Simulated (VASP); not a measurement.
Crystal: Be2Ge.

```
Ge Be
1.0
     0.00000    2.67830    2.67830
     2.67830    0.00000    2.67830
     2.67830    2.67830    0.00000
Ge Be
1 2
Direct
  0.00000 0.00000 0.00000
  0.25000 0.25000 0.25000
  0.75000 0.75000 0.75000
```

Base run:

| Property | Result |
| --- | --- |
| Program | VASP 6.6.1 |
| Functional | PBEsol |
| Potentials or basis | VASP PAW PBE potentials, release 64 (Ge_d, Be) |
| Cutoff | 600 eV |
| k mesh | 6 × 6 × 6 |
| Occupations | methfessel-paxton, width 0.001 eV |
| Spin | no spin polarisation |

Its results: band gap on the k mesh zero (bands 9 and 10 overlap by 0.56 eV); pressure -1.6 GPa.

Problem. The run is repeated on the same cell with these changes: functional from PBEsol to r2SCAN; cutoff from 600 eV to 660 eV; occupations from methfessel-paxton, width 0.001 eV to fermi-dirac, width 0.02 eV. What comes out?

Solution. Band gap on the k mesh zero (bands 9 and 10 overlap by 0.49 eV); pressure 0.1 GPa.

Caveats: the structure was generated, so it needn't be the stable form of Be2Ge; the PAW data sets were made with another functional, which shifts forces and pressure a little.

Wall-clock times with 3 atoms in the input: PBEsol single point, 12 s; r2SCAN single point, 48 s. They ran on one MPI rank of Intel Xeon 8481C. Launch command: `mpirun -np 1 vasp_std > vasp.out`. This isn't a like-for-like benchmark. The hosts were shared with other jobs, which can slow a run.
